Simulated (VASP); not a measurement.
# MoS2 in VASP: single point with r2SCAN+rVV10

Aim: the single point of MoS2 with r2SCAN+rVV10.

Everything below comes from runs of VASP 6.6.1. Logs are shortened: lines on timing, memory, paths and dates and some standing lists are left out, and cuts for length are marked.

### 1 The cell of the first run

The cell holds a slab with vacuum, 3 atoms: a = 3.175 Å, b = 3.175 Å, c = 21.320 Å, α = 90.00°, β = 90.00°, γ = 120.00°.

### 2 Single point, r2SCAN+rVV10

File POSCAR:

```
MoS2
1.0
    3.1754228822      0.0000000000      0.0000000000
   -1.5877114411      2.7499968837      0.0000000000
    0.0000000000      0.0000000000     21.3200000000
S Mo
2 1
Direct
    0.6666666667      0.3333333333      0.3448354773
    0.6666666667      0.3333333333      0.4907494859
    0.3333333333      0.6666666667      0.4177593614
```

File INCAR.step1:

```
PREC = Accurate
ENCUT = 440
ISMEAR = 0
SIGMA = 0.04
LREAL = False
LASPH = True
NELM = 120
LDIPOL = True
IDIPOL = 3
DIPOL = 0.5 0.5 0.418
NBANDS = 20
GGA = PE
ALGO = Normal
EDIFF = 1E-5
LWAVE = True
LCHARG = False
GGA_COMPAT = False
NELMDL = -8
```

File INCAR.step2:

```
PREC = Accurate
ENCUT = 440
EDIFF = 1E-6
ISMEAR = 0
SIGMA = 0.04
LREAL = False
LASPH = True
NELM = 120
ALGO = Normal
ISIF = 2
LWAVE = False
LCHARG = False
LDIPOL = True
IDIPOL = 3
DIPOL = 0.5 0.5 0.418
METAGGA = R2SCAN
LMIXTAU = True
LUSE_VDW = True
IVDW_NL = 2
BPARAM = 11.95
CPARAM = 0.0093
NBANDS = 20
ISTART = 1
GGA_COMPAT = False
```

File KPOINTS:

```
regular mesh
0
Gamma
  12 12 1
```

Potentials or basis: VASP PAW PBE potentials, release 64 (S, Mo_sv).

Run with:

```sh
$ cat potpaw_PBE.64/S/POTCAR potpaw_PBE.64/Mo_sv/POTCAR > POTCAR
$ cp INCAR.step1 INCAR
$ mpirun -np 1 vasp_std > vasp.out
$ cp INCAR.step2 INCAR
$ mpirun -np 1 vasp_std > vasp.out
```

OUTCAR:

```text
PREC = Accurate
   ENCUT = 440
   EDIFF = 1E-6
   ISMEAR = 0
   LREAL = False
   LASPH = True
   NELM = 120
   ISIF = 2
   METAGGA = R2SCAN
   IVDW_NL = 2
   BPARAM = 11.95
   ISTART = 1

 ion  position               nearest neighbor table
   1  0.667  0.333  0.345-   3 2.40   3 2.40   3 2.40
   2  0.667  0.333  0.491-   3 2.40   3 2.40   3 2.40
   3  0.333  0.667  0.418-   1 2.40   1 2.40   1 2.40   2 2.40   2 2.40   2 2.40

  LATTYP: Found a hexagonal cell.
 ALAT       =     3.1754228822
 C/A-ratio  =     6.7140663751

  Lattice vectors:

 A1 = (   3.1754228822,   0.0000000000,   0.0000000000)
 A2 = (  -1.5877114411,   2.7499968837,   0.0000000000)
 A3 = (   0.0000000000,   0.0000000000,  21.3200000000)

Analysis of symmetry for initial positions (statically):
=====================================================================
 Subroutine PRICEL returns:
 Original cell was already a primitive cell.

 Routine SETGRP: Setting up the symmetry group for a
 hexagonal supercell.

 Subroutine GETGRP returns: Found  6 space group operations
 (whereof  6 operations were pure point group operations)
 out of a pool of 24 trial point group operations.

The static configuration has the point symmetry C_3v.

Analysis of symmetry for dynamics (positions and initial velocities):
=====================================================================
 Subroutine PRICEL returns:
 Original cell was already a primitive cell.

 Routine SETGRP: Setting up the symmetry group for a
 hexagonal supercell.

 Subroutine GETGRP returns: Found  6 space group operations
 (whereof  6 operations were pure point group operations)
 out of a pool of 24 trial point group operations.

The dynamic configuration has the point symmetry C_3v.

 Subroutine INISYM returns: Found  6 space group operations
 (whereof  6 operations are pure point group operations),
 and found     1 'primitive' translations

----------------------------------------------------------------------------------------

                                     Primitive cell

  volume of cell :     186.1748

  direct lattice vectors                    reciprocal lattice vectors
     3.175422882  0.000000000  0.000000000     0.314918686  0.181818388  0.000000000
    -1.587711441  2.749996884  0.000000000     0.000000000  0.363636776  0.000000000
     0.000000000  0.000000000 21.320000000     0.000000000  0.000000000  0.046904315

  length of vectors
     3.175422882  3.175422882 21.320000000     0.363636776  0.363636776  0.046904315
[... 82 lines left out ...]
   NFREE  =      0    steps in history (QN), initial steepest desc. (CG)
   ISIF   =      2    stress and relaxation
   ISYM   =      2    0-nonsym 1-usesym 2-fastsym
   POTIM  = 0.5000    time-step for ionic-motion
   TEBEG  =    0.0;   TEEND  =   0.0 temperature during run
   PSTRESS=    0.0 pullay stress
   NELECT =      26.0000    total number of electrons
   NUPDOWN=      -1.0000    fix difference up-down
   EMIN   =  10.00;   EMAX   =-10.00  energy-range for DOS
   EFERMI =   0.00;   METHOD = LEGACY
   ISMEAR =     0;   SIGMA  =   0.04  broadening in eV -4-tet -1-fermi 0-gaus
   EFERMI_NEDOS =   21; number of points for ismear=-14 and -15
   IALGO  =     38    algorithm
   IMIX   =      4    mixing-type and parameters
     AMIX     =   0.40;   BMIX     =  1.00
     AMIX_MAG =   1.60;   BMIX_MAG =  1.00
  volume/ion in A,a.u.               =      62.06       418.79
  Fermi-wavevector in a.u.,A,eV,Ry     =   0.849361  1.605059  9.815434  0.721414
  Thomas-Fermi vector in A             =   1.965170
   LORBIT       =      0    0 simple, 1 ext, 2 COOP (PROOUT), +10 PAW based schemes
   METAGGA = R2SCAN    functional components
   LHFCALC =     F    Hartree Fock is set to
   AEXX    =    0.0000 exact exchange contribution
   IVDW_NL    =     2    kernel type
   BPARAM     =11.9500
   IVDW    =     0    specifies the selected vdW correction
   LEPSILON=     F    determine dielectric tensor
   LRPA    =     F    only Hartree local field effects (RPA)
 non-spin polarized calculation
 Gauss-broadening in eV      SIGMA  =   0.04
  energy-cutoff  :      440.00
  volume of cell :      186.17
 maximum number of plane-waves:      3997
 NGX is ok and might be reduce to    24
   NGX = 11   NGY = 11   NGZ = 73

 number of electron      25.9999996 magnetization

 dipolmoment           0.000000      0.000000     -0.000041 electrons x Angstroem

 Free energy of the ion-electron system (eV)
  ---------------------------------------------------
  ext. energy  EPLUGINS =         0.00000000
  ---------------------------------------------------
  free energy    TOTEN  =       -44.35080282 eV

  energy without entropy =      -44.35080282  energy(sigma->0) =      -44.35080282

 E-fermi :  -2.1601     XC(G=0):  -3.6423

 val. band max:       -2.4371715484   @ k =   0.0000   0.0000   0.0000
 cond. band min:      -0.6756697790   @ k =   0.3333   0.3333   0.0000
 fundamental gap:      1.7615017694
 Fermi energy:        -2.1601100182

 k-point     1 :       0.0000    0.0000    0.0000
  band No.  band energies     occupation
      1     -65.2482      2.00000
      2     -38.6683      2.00000
      3     -38.4482      2.00000
      4     -38.4482      2.00000
      5     -17.2630      2.00000
      6     -15.8629      2.00000
[... 426 lines left out ...]
     19       5.6832      0.00000
     20       7.7775      0.00000

------------------------ aborting loop because EDIFF is reached ----------------------------------------

 vacuum level on the upper side and lower side of the slab       (xc-potential included)         0.078         0.077

  FORCE on cell =-STRESS in cart. coord.  units (eV):
  Direction    XX          YY          ZZ          XY          YZ          ZX
  --------------------------------------------------------------------------------------
  -------------------------------------------------------------------------------------
  Total       -0.0808422     -0.0808422     -0.0599633      0.0000000      0.0000000      0.0000000
  in kB       -0.6957094     -0.6957094     -0.5160302      0.0000000      0.0000000      0.0000000
  external PRESSURE =      -0.6358163 kB  Pullay stress =       0.0000000 kB

 VOLUME and BASIS-vectors are now :
 -----------------------------------------------------------------------------
  energy-cutoff  :      440.00
  volume of cell :      186.17
      direct lattice vectors                 reciprocal lattice vectors
     3.175422882  0.000000000  0.000000000     0.314918686  0.181818388  0.000000000
    -1.587711441  2.749996884  0.000000000     0.000000000  0.363636776  0.000000000
     0.000000000  0.000000000 21.320000000     0.000000000  0.000000000  0.046904315

 POSITION                                       TOTAL-FORCE (eV/Angst)
 -----------------------------------------------------------------------------------
      1.58771      0.91667      7.35189         0.000000     -0.000000     -0.010082
      1.58771      0.91667     10.46278        -0.000000      0.000000     -0.011951
     -0.00000      1.83333      8.90663        -0.000000     -0.000000      0.022034
 -----------------------------------------------------------------------------------
    total drift:                                0.000002     -0.000001     -0.001618

  FREE ENERGIE OF THE ION-ELECTRON SYSTEM (eV)
  ---------------------------------------------------
  free  energy   TOTEN  =       -44.3508028183 eV

  energy  without entropy=      -44.3508028183  energy(sigma->0) =      -44.35080282

 vacuum level on the upper side and lower side of the slab         3.775         3.775
```

OUTCAR.step1:

```text
PREC = Accurate
   ENCUT = 440
   ISMEAR = 0
   LREAL = False
   LASPH = True
   NELM = 120
   GGA = PE
   EDIFF = 1E-5
   NELMDL = -8

 ion  position               nearest neighbor table
[... 657 lines left out ...]
      1.58771      0.91667     10.46278         0.000000     -0.000000      0.172788
     -0.00000      1.83333      8.90663         0.000000     -0.000000      0.021196
 -----------------------------------------------------------------------------------
    total drift:                                0.000000     -0.000000     -0.001125

  FREE ENERGIE OF THE ION-ELECTRON SYSTEM (eV)
  ---------------------------------------------------
  free  energy   TOTEN  =       -21.8488390933 eV

  energy  without entropy=      -21.8488390933  energy(sigma->0) =      -21.84883909

 vacuum level on the upper side and lower side of the slab         3.482         3.485
```

OSZICAR.step1:

```text
N       E                     dE             d eps       ncg     rms          rms(c)
DAV:   1     0.135577770696E+03    0.13558E+03   -0.12755E+04  1048   0.904E+02
DAV:   2    -0.129150031864E+02   -0.14849E+03   -0.14437E+03  1024   0.217E+02
DAV:   3    -0.232016105130E+02   -0.10287E+02   -0.10210E+02  1008   0.499E+01
[... 14 lines left out ...]
DAV:  18    -0.218486769188E+02   -0.10157E-03   -0.12365E-05   728   0.186E-02    0.981E-03
DAV:  19    -0.218487823360E+02   -0.10542E-03   -0.62444E-06   752   0.141E-02    0.400E-03
DAV:  20    -0.218488061145E+02   -0.23778E-04   -0.52810E-07   588   0.404E-03    0.234E-03
DAV:  21    -0.218488326801E+02   -0.26566E-04   -0.10905E-06   644   0.487E-03    0.115E-03
DAV:  22    -0.218488390933E+02   -0.64132E-05   -0.13205E-07   536   0.158E-03
   1 F= -.21848839E+02 E0= -.21848839E+02  d E =-.201269E-27
```

It took 9 min on 1 thread of Intel Xeon 8481C, shared host; peak memory 0.63 GiB.

Results:

```yaml
Free_energy: -44.3508 eV
Largest_force: 0.022 eV/Å
Band_gap_on_the_k_mesh: 1.76 eV (least direct gap 1.81 eV)
```

Forces on the atoms (eV/Å):
```
S    0.000  0.000 -0.010
S    0.000  0.000 -0.012
Mo   0.000  0.000  0.022
```

Caveat: the PAW data sets were made with another functional, which shifts forces and pressure a little.
